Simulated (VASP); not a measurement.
A run of VASP 6.6.1:

File INCAR:

```
SYSTEM = ZrTa3Ge4
PREC = Accurate ; ENCUT = 500
EDIFF = 1E-6 ; ISMEAR = 0
SIGMA = 0.2 ; LREAL = .FALSE.
LASPH = .TRUE. ; NELM = 120
ALGO = Normal ; ISIF = 2
LWAVE = .FALSE. ; LCHARG = .FALSE.
GGA = PE ; NBANDS = 60
GGA_COMPAT = .FALSE.
```

File KPOINTS:

```
regular mesh
0
G
  3 3 3
  0 0 0
```

Contents of POSCAR:

```
ZrTa3Ge4
1.0
    5.8775403141      0.0000000000      0.0000000000
    0.0000000000      5.8775403141      0.0000000000
    0.0000000000      0.0000000000      7.1768497121
Zr Ta Ge
1 3 4
Direct
    0.0000000000      0.0000000000      0.0000000000
    0.5000000000      0.5000000000      0.5000000000
    0.5000000000      0.5000000000      0.1576466989
    0.5000000000      0.5000000000      0.8423533011
    0.7953456780      0.7953456780      0.5000000000
    0.2046543220      0.2046543220      0.5000000000
    0.2046543220      0.7953456780      0.5000000000
    0.7953456780      0.2046543220      0.5000000000
```

Potentials or basis: VASP PAW PBE potentials, release 64 (Zr_sv, Ta_pv, Ge_d).

The run is started by

```console
$ cat potpaw_PBE.64/Zr_sv/POTCAR potpaw_PBE.64/Ta_pv/POTCAR potpaw_PBE.64/Ge_d/POTCAR > POTCAR
$ mpirun -np 1 vasp_std > vasp.out
```

Hardware: 1 thread of Intel Xeon 8481C (shared host).

Q: How long does it take, and how much memory?

A: It took 3.7 min on 1 thread of Intel Xeon 8481C (shared host), peak memory 0.38 GiB. Counts: scf iterations 18, k points 6.
